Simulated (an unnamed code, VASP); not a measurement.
Re in VASP and in the unnamed code

```
Re
1.0
    -1.53563    1.53563    1.53563
     1.53563   -1.53563    1.53563
     1.53563    1.53563   -1.53563
Re
1
Direct
  0.00000 0.00000 0.00000
```

Alike in both runs: functional LDA; k mesh 19 × 19 × 19; occupations fermi-dirac, width 0.05 eV; non-collinear spin, spin-orbit coupling.

The unnamed code relaxed the structure, and its values are those at the end. VASP's run is a single point on that final structure, the one shown.

|  | VASP | unnamed code |
| --- | --- | --- |
| version | VASP 6.6.1 | unnamed code |
| potentials or method | VASP PAW LDA potentials, release 64 (Re), cutoff 520 eV | all-electron LAPW |

|  | VASP | unnamed code | unnamed code less VASP |
| --- | --- | --- | --- |
| pressure (GPa) | 1.4 | 0.0 | -1.42 |

LDA's correlation is that of Perdew and Zunger in VASP and of Perdew and Wang (1992) in the unnamed code. The unnamed code ran all-electron here, and VASP with PAW potentials.

Run times:

- unnamed code: 6.2 min of wall time on 2 threads of an Arm Neoverse V2, started by `dft run input.yaml --threads 2 --pin off --max-ram 5120MiB --backend cpu --events-out ev --progress --plain --runs-dir out`.

Each time is that of a single run on a host shared with other jobs, which can slow it. The unnamed code's time covers its whole relaxation, of 4 steps. The unnamed code was a development build. These times show the scale of the cost.
